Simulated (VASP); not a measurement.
Wanted: the native input for a VASP 6.6.1 run.

* Task: single point
* Functional: r2SCAN
* Potentials or basis: VASP PAW PBE potentials, release 64 (Al, Ru_pv)
* Cutoff: 520 eV
* k mesh: 18 × 18 × 18
* Occupations: gaussian, width 0.1 eV
* Spin: no spin polarisation
* Dipole correction: no
* Further INCAR settings: ALGO = Normal; EDIFF = 1e-06; NBANDS = 17

Crystal: Al2Ru.

```xyz
3
Lattice="-1.5609 1.5609 4.2225 1.5609 -1.5609 4.2225 1.5609 1.5609 -4.2225" Properties=species:S:1:pos:R:3 pbc="T T T"
Al    0.0000    0.0000    5.5660
Al    0.0000    0.0000    2.8789
Ru    0.0000    0.0000    0.0000
```

One way to write it, as run:

POSCAR

```
Al2Ru
1.0
   -1.5609102542      1.5609102542      4.2224917107
    1.5609102542     -1.5609102542      4.2224917107
    1.5609102542      1.5609102542     -4.2224917107
Al Ru
2 1
Direct
    0.6590940354      0.6590940354      0.0000000000
    0.3409059646      0.3409059646      0.0000000000
    0.0000000000      0.0000000000      0.0000000000
```

INCAR.step1

```
SYSTEM = Al2Ru
ALGO     = Normal         ! electronic algorithm
EDIFF    = 1E-4           ! SCF threshold, eV
ENCUT    = 520            ! plane-wave cutoff, eV
GGA      = PE             ! functional
ISMEAR   = 0              ! smearing method
LASPH    = .TRUE.         ! aspherical terms in the spheres
LCHARG   = .FALSE.        ! write CHGCAR
LREAL    = .FALSE.        ! projectors in reciprocal space
LWAVE    = .TRUE.         ! write WAVECAR
NBANDS   = 17             ! bands
NELM     = 100            ! most SCF steps
PREC     = Accurate       ! precision mode
SIGMA    = 0.1            ! smearing width, eV
```

INCAR.step2

```
SYSTEM = Al2Ru
ALGO     = Normal         ! electronic algorithm
EDIFF    = 1E-6           ! SCF threshold, eV
ENCUT    = 520            ! plane-wave cutoff, eV
ISIF     = 2              ! what is computed and relaxed
ISMEAR   = 0              ! smearing method
ISTART   = 1            
LASPH    = .TRUE.         ! aspherical terms in the spheres
LCHARG   = .FALSE.        ! write CHGCAR
LMIXTAU  = .TRUE.       
LREAL    = .FALSE.        ! projectors in reciprocal space
LWAVE    = .FALSE.        ! write WAVECAR
METAGGA  = R2SCAN         ! meta-GGA
NBANDS   = 17             ! bands
NELM     = 100            ! most SCF steps
PREC     = Accurate       ! precision mode
SIGMA    = 0.1            ! smearing width, eV
```

KPOINTS

```
k-points
0
G
  18 18 18
  0 0 0
```

Potentials or basis: VASP PAW PBE potentials, release 64 (Al, Ru_pv).

The run is started by

```sh
$ cat potpaw_PBE.64/Al/POTCAR potpaw_PBE.64/Ru_pv/POTCAR > POTCAR
$ cp INCAR.step1 INCAR
$ mpirun -np 1 vasp_std > vasp.out
$ cp INCAR.step2 INCAR
$ mpirun -np 1 vasp_std > vasp.out
```

It gave:

| Property | Result |
| --- | --- |
| Pressure | -0.1 GPa |
| Largest force | 0.013 eV/Å |
| Band gap on the k mesh | zero (bands 10 and 11 overlap by 0.05 eV) |

Caveat: the PAW data sets were made with another functional, which shifts forces and pressure a little.

It took 42 min on 1 thread of Oxide Virtual Turin-like Processor, with other jobs on the host, peak memory 0.43 GiB.
